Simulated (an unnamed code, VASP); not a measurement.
One calculation of CdTe, two programs

```
CELL_PARAMETERS angstrom
0.01889 3.28245 3.28245
3.28245 0.01889 3.28245
3.28245 3.28245 0.01889
ATOMIC_POSITIONS crystal
Cd 0.00057 0.00057 0.00057
Te 0.24943 0.24943 0.24943
```

Change from the starting cell: epitaxial_111 strain -0.5%.

Alike in both runs: task single point; functional HSE06; k mesh 4 × 4 × 4; no spin polarisation.

|  | VASP | unnamed code |
| --- | --- | --- |
| version | VASP 6.6.1 | unnamed code |
| potentials or method | VASP PAW PBE potentials, release 64 (Cd, Te) | plane waves, PAW |
| plane-wave cutoff (eV) | 520 | 420 |
| occupations | gaussian, width 0.01 eV | fixed |
| valence electrons in the cell | 18 | 36 |

The unnamed code gave:

* gap on the k mesh at the Fermi level (eV): 1.53
* pressure (GPa): 0.5
* traceless stress, the component that is largest in VASP (GPa): -0.12

Q: Estimate VASP's values.

A: gap on the k mesh at the Fermi level (eV): 1.45; pressure (GPa): 0.5; traceless stress, the component that is largest in VASP (GPa): -0.12.

VASP's potentials hold 18 valence electrons a cell and the unnamed code's 36, so a difference there can come from the potentials and not from the codes. The unnamed code's warnings: stress exchange threshold loose, stress scf threshold loose.

Spin-orbit coupling is off throughout.

How long it took:

- unnamed code: 42 s of wall time on 4 threads of an Intel Xeon at 2.7 GHz, started by `dft run input.yaml --threads 4 --pin off --max-ram 4608MiB --backend cpu --events-out ev --progress --plain --runs-dir out`.

Each run was timed once on a shared host, so it is rough. A run may also have computed things that aren't shown. The unnamed code was a development build. These times show the scale of the cost.
